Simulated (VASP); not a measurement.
# Al3N2 (P-4m2) in VASP: relaxation of cell and atoms with PBE

Aim: the relaxation of cell and atoms of Al3N2 with PBE.

Program: VASP 6.6.1. These are calculated values, not measurements. Logs are shortened: lines on timing, memory, paths and dates and some standing lists are left out, and cuts for length are marked.

## 1. The cell of the first run

The structure is tetragonal, space group P-4m2 (No. 115). The conventional cell has a = 2.790 Å, b = 2.790 Å, c = 7.413 Å, α = 90.00°, β = 90.00°, γ = 90.00°. Al (site symmetry -4m2) has 8 Al at 2.79 to 3.00 Å and 4 N at 2.99 Å within 3.7 Å. Al (site symmetry 2mm) has 5 N at 1.97 to 2.11 Å within 2.6 Å. N (site symmetry 2mm) has 5 Al at 1.97 to 2.11 Å within 2.6 Å.

The cell was generated, and may not be a known phase.

## 2. Relaxation of cell and atoms, PBE

The input, INCAR:

```
ALGO     = Normal         # electronic algorithm
EDIFF    = 1E-7           # SCF threshold, eV
EDIFFG   = -0.01          # ionic threshold
ENCUT    = 600            # plane-wave cutoff, eV
GGA      = PE             # functional
GGA_COMPAT= False        
IBRION   = 2              # ionic algorithm
ISIF     = 3              # what is computed and relaxed
ISMEAR   = 0              # smearing method
LASPH    = True           # aspherical terms in the spheres
LCHARG   = False          # write CHGCAR
LREAL    = False          # projectors in reciprocal space
LWAVE    = False          # write WAVECAR
NELM     = 120            # most SCF steps
NELMIN   = 4            
NSW      = 100            # ionic steps
PREC     = Accurate       # precision mode
SIGMA    = 0.1            # smearing width, eV
```

The input, KPOINTS:

```
k-points
0
Gamma
  14 14 6
```

The input, POSCAR:

```
Al3N2
1.0
    2.7903254605      0.0000000000      0.0000000000
    0.0000000000      2.7903254605      0.0000000000
    0.0000000000      0.0000000000      7.4129282314
Al N
3 2
Direct
    0.0000000000      0.0000000000      0.0000000000
    0.5000000000      0.0000000000      0.6409753329
    0.0000000000      0.5000000000      0.3590246671
    0.5000000000      0.0000000000      0.3563089418
    0.0000000000      0.5000000000      0.6436910582
```

Potentials or basis: VASP PAW PBE potentials, release 64 (Al, N).

Run with:

```bash
> cat potpaw_PBE.64/Al/POTCAR potpaw_PBE.64/N/POTCAR > POTCAR
> mpirun -np 1 vasp_std > vasp.out
```

OUTCAR:

```text
EDIFF = 1E-7
   EDIFFG = -0.01
   ENCUT = 600
   GGA = PE
   IBRION = 2
   ISIF = 3
   ISMEAR = 0
   LASPH = True
   LREAL = False
   NELM = 120
   NELMIN = 4
   NSW = 100
   PREC = Accurate

 ion  position               nearest neighbor table
   1  0.000  0.000  0.000-   2 3.00   3 3.00   3 3.00   2 3.00
   2  0.500  0.000  0.641-   5 1.97   5 1.97   5 1.97   5 1.97   4 2.11   3 2.87   3 2.87   3 2.87
                             3 2.87   1 3.00   1 3.00
   3  0.000  0.500  0.359-   4 1.97   4 1.97   4 1.97   4 1.97   5 2.11   2 2.87   2 2.87   2 2.87
                             2 2.87   1 3.00   1 3.00
   4  0.500  0.000  0.356-   3 1.97   3 1.97   3 1.97   3 1.97   2 2.11
   5  0.000  0.500  0.644-   2 1.97   2 1.97   2 1.97   2 1.97   3 2.11

  LATTYP: Found a simple tetragonal cell.
 ALAT       =     2.7903254605
 C/A-ratio  =     2.6566536185

  Lattice vectors:

 A1 = (   2.7903254605,   0.0000000000,   0.0000000000)
 A2 = (   0.0000000000,   2.7903254605,   0.0000000000)
 A3 = (   0.0000000000,   0.0000000000,   7.4129282314)

Analysis of symmetry for initial positions (statically):
=====================================================================
 Subroutine PRICEL returns:
 Original cell was already a primitive cell.

 Routine SETGRP: Setting up the symmetry group for a
 simple tetragonal supercell.

 Subroutine GETGRP returns: Found  8 space group operations
 (whereof  8 operations were pure point group operations)
 out of a pool of 16 trial point group operations.

The static configuration has the point symmetry D_2d.

Analysis of symmetry for dynamics (positions and initial velocities):
=====================================================================
 Subroutine PRICEL returns:
 Original cell was already a primitive cell.

 Routine SETGRP: Setting up the symmetry group for a
 simple tetragonal supercell.

 Subroutine GETGRP returns: Found  8 space group operations
 (whereof  8 operations were pure point group operations)
 out of a pool of 16 trial point group operations.

The dynamic configuration has the point symmetry D_2d.

 Subroutine INISYM returns: Found  8 space group operations
 (whereof  8 operations are pure point group operations),
 and found     1 'primitive' translations

----------------------------------------------------------------------------------------

                                     Primitive cell

  volume of cell :      57.7164

  direct lattice vectors                    reciprocal lattice vectors
     2.790325461  0.000000000  0.000000000     0.358381133  0.000000000  0.000000000
     0.000000000  2.790325461  0.000000000     0.000000000  0.358381133  0.000000000
     0.000000000  0.000000000  7.412928231     0.000000000  0.000000000  0.134899458

  length of vectors
     2.790325461  2.790325461  7.412928231     0.358381133  0.358381133  0.134899458

  position of ions in fractional coordinates (direct lattice)
     0.000000000  0.000000000  0.000000000
     0.500000000  0.000000000  0.640975333
     0.000000000  0.500000000  0.359024667
     0.500000000  0.000000000  0.356308942
     0.000000000  0.500000000  0.643691058

  ion indices of the primitive-cell ions
   primitive index   ion index
                 1           1
                 2           2
                 3           3
                 4           4
                 5           5

----------------------------------------------------------------------------------------

 KPOINTS: k-points

Automatic generation of k-mesh.
 Grid dimensions read from file:
 generate k-points for:   14   14    6

 Generating k-lattice:

  Cartesian coordinates                     Fractional coordinates (reciprocal lattice)
     0.025598652  0.000000000  0.000000000     0.071428571  0.000000000  0.000000000
     0.000000000  0.025598652  0.000000000     0.000000000  0.071428571  0.000000000
     0.000000000  0.000000000  0.022483243     0.000000000  0.000000000  0.166666667

  Length of vectors
     0.025598652  0.025598652  0.022483243

  Shift w.r.t. Gamma in fractional coordinates (k-lattice)
     0.000000000  0.000000000  0.000000000

 Subroutine IBZKPT returns following result:
 ===========================================

 Found    144 irreducible k-points:

 Following reciprocal coordinates:
            Coordinates               Weight
  0.000000  0.000000  0.000000      1.000000
  0.071429  0.000000  0.000000      4.000000
  0.142857  0.000000  0.000000      4.000000
  0.214286  0.000000  0.000000      4.000000
  0.285714  0.000000  0.000000      4.000000
  0.357143  0.000000  0.000000      4.000000
[... 16 lines left out ...]
  0.285714  0.214286  0.000000      8.000000
  0.357143  0.214286  0.000000      8.000000
 [... further k-points ...]
   k-points           NKPTS =    144   k-points in BZ     NKDIM =    144   number of bands    NBANDS=     13
   number of dos      NEDOS =    301   number of ions     NIONS =      5
   total plane-waves  NPLWV =  34560
   dimension x,y,z NGX =    24 NGY =   24 NGZ =   60
   dimension x,y,z NGXF=    48 NGYF=   48 NGZF=  120
   ions per type =               3   2
   NGX,Y,Z   is equivalent  to a cutoff of  14.30, 14.30, 13.46 a.u.
   NGXF,Y,Z  is equivalent  to a cutoff of  28.60, 28.60, 26.91 a.u.
 SYSTEM =  unknown system
   PREC   = accura    normal or accurate (medium, high low for compatibility)
   ISTART =      0    job   : 0-new  1-cont  2-samecut
   ICHARG =      2    charge: 1-file 2-atom 10-const
   ISPIN  =      1    spin polarized calculation?
   LNONCOLLINEAR =      F non collinear calculations
   LSORBIT =      F    spin-orbit coupling
   LASPH  =      T    aspherical Exc in radial PAW
   ENCUT  =  600.0 eV  44.10 Ry    6.64 a.u.   5.57  5.57 14.81*2*pi/ulx,y,z
   NELM   =    120;   NELMIN=  4; NELMDL= -5     # of ELM steps
   EDIFF  = 0.1E-06   stopping-criterion for ELM
   LREAL  =      F    real-space projection
   EDIFFG = -.1E-01   stopping-criterion for IOM
   NSW    =    100    number of steps for IOM
   IBRION =      2    ionic relax: 0-MD 1-quasi-New 2-CG
   NFREE  =      1    steps in history (QN), initial steepest desc. (CG)
   ISIF   =      3    stress and relaxation
   ISYM   =      2    0-nonsym 1-usesym 2-fastsym
   POTIM  = 0.5000    time-step for ionic-motion
   TEBEG  =    0.0;   TEEND  =   0.0 temperature during run
   PSTRESS=    0.0 pullay stress
   NELECT =      19.0000    total number of electrons
   NUPDOWN=      -1.0000    fix difference up-down
   EMIN   =  10.00;   EMAX   =-10.00  energy-range for DOS
   EFERMI =   0.00;   METHOD = LEGACY
   ISMEAR =     0;   SIGMA  =   0.10  broadening in eV -4-tet -1-fermi 0-gaus
   EFERMI_NEDOS =   21; number of points for ismear=-14 and -15
   IALGO  =     38    algorithm
   IMIX   =      4    mixing-type and parameters
     AMIX     =   0.40;   BMIX     =  1.00
     AMIX_MAG =   1.60;   BMIX_MAG =  1.00
  volume/ion in A,a.u.               =      11.54        77.90
  Fermi-wavevector in a.u.,A,eV,Ry     =   1.130384  2.136117 17.385104  1.277769
  Thomas-Fermi vector in A             =   2.267081
   LORBIT       =      0    0 simple, 1 ext, 2 COOP (PROOUT), +10 PAW based schemes
   GGA     = PE    functional components
   LHFCALC =     F    Hartree Fock is set to
   AEXX    =    0.0000 exact exchange contribution
   IVDW    =     0    specifies the selected vdW correction
   LEPSILON=     F    determine dielectric tensor
   LRPA    =     F    only Hartree local field effects (RPA)
 conjugate gradient relaxation of ions
 non-spin polarized calculation
 Gauss-broadening in eV      SIGMA  =   0.10
  energy-cutoff  :      600.00
  volume of cell :       57.72
 maximum number of plane-waves:      1958
 NGX is ok and might be reduce to    24
   NGX = 11   NGY = 11   NGZ = 29

--------------------------------------- Ionic step        1  -------------------------------------------

 number of electron      19.0000003 magnetization

 Free energy of the ion-electron system (eV)
  ---------------------------------------------------
  ext. energy  EPLUGINS =         0.00000000
  ---------------------------------------------------
  free energy    TOTEN  =       -30.96091323 eV

  energy without entropy =      -30.95680450  energy(sigma->0) =      -30.95885886

------------------------ aborting loop because EDIFF is reached ----------------------------------------

  FORCE on cell =-STRESS in cart. coord.  units (eV):
  Direction    XX          YY          ZZ          XY          YZ          ZX
  --------------------------------------------------------------------------------------
  -------------------------------------------------------------------------------------
  Total       -0.0357178     -0.0357178     -0.1170424      0.0000000      0.0000000      0.0000000
  in kB       -0.9915066     -0.9915066     -3.2490343      0.0000000      0.0000000      0.0000000
  external PRESSURE =      -1.7440158 kB  Pullay stress =       0.0000000 kB
[... 219 lines left out ...]
  energy  without entropy=      -30.9577738852  energy(sigma->0) =      -30.95975661

--------------------------------------- Ionic step        7  -------------------------------------------

 number of electron      19.0000005 magnetization

 Free energy of the ion-electron system (eV)
  ---------------------------------------------------
  ext. energy  EPLUGINS =         0.00000000
  ---------------------------------------------------
  free energy    TOTEN  =       -30.96180201 eV

  energy without entropy =      -30.95785229  energy(sigma->0) =      -30.95982715

 E-fermi :   8.2874     XC(G=0): -10.8716

 val. band max:        8.2771091267   @ k =   0.0714   0.0714   0.5000
 cond. band min:       8.2898037562   @ k =   0.3571   0.2143   0.1667
 fundamental gap:      0.0126946295
 Fermi energy:         8.2874232028

 k-point     1 :       0.0000    0.0000    0.0000
  band No.  band energies     occupation
      1      -9.6022      2.00000
      2      -7.5669      2.00000
      3      -0.5586      2.00000
      4       3.3576      2.00000
      5       3.5484      2.00000
      6       5.2132      2.00000
      7       5.2132      2.00000
      8       6.3867      2.00000
      9       6.3867      2.00000
     10       9.7877      0.00000
     11      11.7509      0.00000
     12      13.5455      0.00000
     13      13.8112      0.00000
[... 353 lines left out ...]
 k-point    24 :       0.3571    0.2143    0.0000
  band No.  band energies     occupation
      1      -7.4969      2.00000
      2      -6.3854      2.00000
      3       0.6864      2.00000
      4       1.5059      2.00000
      5       2.3782      2.00000
      6       3.3052      2.00000
      7       4.3622      2.00000
      8       5.7144      2.00000
      9       5.8707      2.00000
     10       8.2407      1.49088
     11      10.6337      0.00000
     12      12.2644      0.00000
     13      13.4751      0.00000

 [... further k-points ...]

------------------------ aborting loop because EDIFF is reached ----------------------------------------

  FORCE on cell =-STRESS in cart. coord.  units (eV):
  Direction    XX          YY          ZZ          XY          YZ          ZX
  --------------------------------------------------------------------------------------
  -------------------------------------------------------------------------------------
  Total       -0.0332342     -0.0332342     -0.0359364      0.0000000      0.0000000      0.0000000
  in kB       -0.9271742     -0.9271742     -1.0025607      0.0000000      0.0000000      0.0000000
  external PRESSURE =      -0.9523030 kB  Pullay stress =       0.0000000 kB
[... 20 lines left out ...]
  FREE ENERGIE OF THE ION-ELECTRON SYSTEM (eV)
  ---------------------------------------------------
  free  energy   TOTEN  =       -30.9618020068 eV

  energy  without entropy=      -30.9578522923  energy(sigma->0) =      -30.95982715

 reached required accuracy - stopping structural energy minimisation
```

Run time: 12 min. Hardware: 1 thread of Oxide Virtual Turin-like, shared host; peak memory 0.23 GiB.

What came out:

```yaml
Free_energy: -30.9618 eV
Relaxed_volume: 11.49 Å³/atom
Relaxed_cell: a = 2.791 Å, b = 2.791 Å, c = 7.373 Å, α = 90.00°, β = 90.00°, γ = 90.00°
Space_group_after_relaxing_to_0.1_Å: P-4m2 (No. 115)
Energy_gained_by_relaxing: 0.2 meV/atom
Ionic_steps: 7
Pressure_after_relaxing: -0.1 GPa
Largest_force_after_relaxing: 0.008 eV/Å
Band_gap_on_the_k_mesh: zero (an odd number of electrons rules out a gap without spin polarisation)
```

Forces on the atoms (eV/Å):
```
Al   0.000  0.000  0.000
Al   0.000  0.000  0.004
Al   0.000  0.000 -0.004
N    0.000  0.000  0.008
N    0.000  0.000 -0.008
```

Step by step:
| step | energy change (eV) | largest force (eV/Å) | pressure (GPa) | volume (Å³) |
| --- | --- | --- | --- | --- |
| 1 | 0.0000 | 0.0449 | -0.17 | 57.72 |
| 2 | -0.0003 | 0.0285 | 0.00 | 57.61 |
| 3 | -0.0005 | 0.0365 | 0.22 | 57.47 |
| 4 | -0.0007 | 0.0273 | 0.06 | 57.48 |
| 5 | -0.0008 | 0.0215 | -0.29 | 57.49 |
| 6 | -0.0008 | 0.0145 | -0.17 | 57.49 |
| 7 | -0.0009 | 0.0077 | -0.10 | 57.43 |

Final structure:
```
Al N
1.0
     2.79082    0.00000    0.00000
     0.00000    2.79082    0.00000
     0.00000    0.00000    7.37347
Al N
3 2
Direct
  0.00000 0.00000 0.00000
  0.50000 0.00000 0.64188
  0.00000 0.50000 0.35812
  0.50000 0.00000 0.35514
  0.00000 0.50000 0.64486
```
